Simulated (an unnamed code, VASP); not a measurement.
# AlRu in VASP and in the unnamed code

```xyz
2
Lattice="3.1412 0.0000 0.0000 0.0000 3.1412 0.0000 0.0000 0.0000 2.9168" Properties=species:S:1:pos:R:3 pbc="T T T"
Al    0.0000    0.0000    0.0000
Ru    1.5706    1.5706    1.4584
```

Change from the starting cell: strain +0.050 along x and y, -0.025 along z, atoms carried along.

Alike in both runs: task single point; functional PBEsol; k mesh 16 × 16 × 16; occupations gaussian, width 0.15 eV; no spin polarisation.

|  | VASP | unnamed code |
| --- | --- | --- |
| version | VASP 6.6.1 | unnamed code |
| potentials or method | VASP PAW PBE potentials, release 64 (Al, Ru_pv) | scalar-relativistic, plane waves, PAW |
| plane-wave cutoff (eV) | 520 | 420 |
| valence electrons in the cell | 17 | 19 |

```csv
,VASP,unnamed code,unnamed code less VASP
gap on the k mesh at the Fermi level (eV),none,none,-
pressure (GPa),-15.3,-15.3,0.00
"traceless stress, the component that is largest in VASP (GPa)",7.40,7.38,-0.025
```

VASP's potentials were made for PBE, not for PBEsol. A gap of «none» marks a metal or a gap that the smearing closes. With one functional, cell and mesh, what is left measures potentials, basis and numerics. VASP's potentials hold 17 valence electrons a cell and the unnamed code's 19, so a difference there can come from the potentials and not from the codes.

How long it took:

|  | VASP | unnamed code |
| --- | --- | --- |
| wall time | not given | 6.9 s |
| run on | 1 core | 1 thread |
| processor | Intel Xeon 6975P-C (Granite Rapids) | Intel Xeon at 2.7 GHz |
| launch command | `mpirun -np 1 vasp_std > vasp.out` | `dft run input.yaml --threads 1 --pin off --max-ram 2560MiB --backend cpu --events-out ev --progress --plain --runs-dir out` |

Each run was timed once on a shared host, so it is rough. A run may also have computed things that aren't shown. The unnamed code was a development build.
